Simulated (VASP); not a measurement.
Here is a VASP 6.6.1 calculation.

File INCAR:

```
SYSTEM = WSeS
PREC = Accurate
ENCUT = 400
EDIFF = 1E-6
ISMEAR = 0
SIGMA = 0.04
LREAL = .FALSE.
LASPH = .TRUE.
NELM = 120
ALGO = Normal
ISIF = 2
LWAVE = .FALSE.
LCHARG = .TRUE.
LDIPOL = .TRUE.
IDIPOL = 3
DIPOL = 0.5 0.5 0.360
GGA = PS
IVDW = 12
LELF = .TRUE.
LVHAR = .TRUE.
LVACPOTAV = .TRUE.
NBANDS = 20
GGA_COMPAT = .FALSE.
NELMDL = -8
```

KPOINTS

```
Automatic mesh
0
G
  12 12 1
  0 0 0
```

The input POSCAR:

```
WSeS
1.0
    3.2057023479      0.0000000000      0.0000000000
   -1.6028511740      2.7762196703      0.0000000000
    0.0000000000      0.0000000000     25.9800000000
S W Se
1 1 1
Direct
    0.6666666667      0.3333333333      0.2986614426
    0.3333333333      0.6666666667      0.3575890667
    0.6666666667      0.3333333333      0.4229462544
```

Potentials or basis: VASP PAW PBE potentials, release 64 (S, W_sv, Se).

The run is started by

```bash
$ cat potpaw_PBE.64/S/POTCAR potpaw_PBE.64/W_sv/POTCAR potpaw_PBE.64/Se/POTCAR > POTCAR
$ mpirun -np 1 vasp_std > vasp.out
```

Problem. Predict the band gap on the k mesh.

Solution. 1.82 eV.

Problem. Predict the dispersion energy per atom.

Solution. -0.269 eV.

Problem. Estimate the largest force.

Solution. 0.159 eV/Å.

Forces in eV/Å, atoms in the order of the input:
```
S    0.000  0.000 -0.037
W    0.000  0.000 -0.123
Se   0.000  0.000  0.159
```

Caveat: the PAW data sets were made with another functional, which shifts forces and pressure a little; spin-orbit coupling is left out, which moves the levels of the heavy elements.

The PBEsol+D3(BJ) single point behind this (3 atoms in its input) needed 1.9 min of wall time on one MPI rank of Intel Xeon (Emerald Rapids). The host was shared with other jobs, which can slow a run.
